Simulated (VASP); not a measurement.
A run of VASP 6.6.1 is set up as follows.

File INCAR:

```
SYSTEM = WSe2
PREC = Accurate
ENCUT = 400
EDIFF = 1E-6
ISMEAR = 0
SIGMA = 0.03
LREAL = .False.
LASPH = .True.
NELM = 120
ALGO = Normal
ISIF = 2
LWAVE = .False.
LCHARG = .False.
LDIPOL = .True.
IDIPOL = 3
DIPOL = 0.5 0.5 0.284
GGA = PS
IVDW = 12
NBANDS = 20
GGA_COMPAT = .False.
NELMDL = -8
```

File KPOINTS:

```
Automatic mesh
0
Gamma
  12 12 1
  0 0 0
```

The input POSCAR:

```
WSe2
1.0
    3.2404361643      0.0000000000      0.0000000000
   -1.6202180822      2.8063000376      0.0000000000
    0.0000000000      0.0000000000     30.5199999966
Se W
2 1
Direct
    0.6666666667      0.3333333333      0.2293367474
    0.6666666667      0.3333333333      0.3394705921
    0.3333333333      0.6666666667      0.2844036698
```

Potentials or basis: VASP PAW PBE potentials, release 64 (Se, W_sv).

Command:

```console
$ cat potpaw_PBE.64/Se/POTCAR potpaw_PBE.64/W_sv/POTCAR > POTCAR
$ mpirun -np 1 vasp_std > vasp.out
```

(1) Predict the band gap on the k mesh.

(2) What does it give for the largest force?

(3) Predict the dispersion energy per atom.

Results:

(1) 1.65 eV (least direct gap 1.81 eV).

(2) 0.066 eV/Å.

(3) -0.292 eV.

Caveat: the PAW data sets were made with another functional, which shifts forces and pressure a little; spin-orbit coupling is left out, which moves the levels of the heavy elements.

Run time: the PBEsol+D3(BJ) single point behind this (3 atoms in its input) took 2.2 min on one MPI rank of Intel Xeon 8481C. The host was shared with other jobs.
